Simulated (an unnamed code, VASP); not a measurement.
**One calculation of Ga2O3, two programs**

```xyz
10
Lattice="2.5290 1.4601 4.5413 -2.5290 1.4601 4.5413 0.0000 -2.9202 4.5413" Properties=species:S:1:pos:R:3 pbc="T T T"
Ga    0.0000    0.0000    4.8480
Ga    0.0000    0.0000    1.9640
Ga    0.0000    0.0000    8.7760
Ga    0.0000    0.0000   11.6600
O    -0.9959    1.4601    7.9473
O    -0.7665   -1.5925    7.9473
O     1.7624    0.1324    7.9473
O     0.9959   -1.4601    5.6767
O     0.7665    1.5925    5.6767
O    -1.7624   -0.1324    5.6767
```

Alike in both runs: functional PBE; k mesh 6 × 6 × 6; occupations gaussian, width 0.02 eV; no spin polarisation.

The unnamed code relaxed the structure, and its values are those at the end. VASP's run is a single point on that final structure, the one shown.

|  | VASP | unnamed code |
| --- | --- | --- |
| version | VASP 6.6.1 | unnamed code |
| potentials or method | VASP PAW PBE potentials, release 64 (Ga_d, O) | scalar-relativistic, plane waves, PAW |
| plane-wave cutoff (eV) | 600 | 420 |
| valence electrons in the cell | 88 | 88 |

|  | VASP | unnamed code | unnamed code less VASP |
| --- | --- | --- | --- |
| gap on the k mesh at the Fermi level (eV) | 2.39 | 2.40 | +0.013 |
| least direct gap on the mesh (eV) | 2.62 | 2.64 | +0.013 |
| pressure (GPa) | 0.7 | 0.0 | -0.67 |
| rms of the force components (eV/Å) | 0.005 | 0.000 | -0.0045 |

Run times:

|  | unnamed code | VASP |
| --- | --- | --- |
| wall time | 13 s | not given |
| run on | 8 threads | 1 core |
| processor | AMD EPYC 7R43 (Zen 3) | virtual AMD Turin |
| launch command | `dft run input.yaml --threads 8 --pin off --max-ram 24576MiB --backend cpu --events-out ev --progress --plain --runs-dir out` | `mpirun -np 1 vasp_std > vasp.out` |

Each time is that of a single run on a shared host, so it is rough. The unnamed code's time covers its whole relaxation, of 9 steps. The unnamed code was a development build. These times show the scale of the cost.
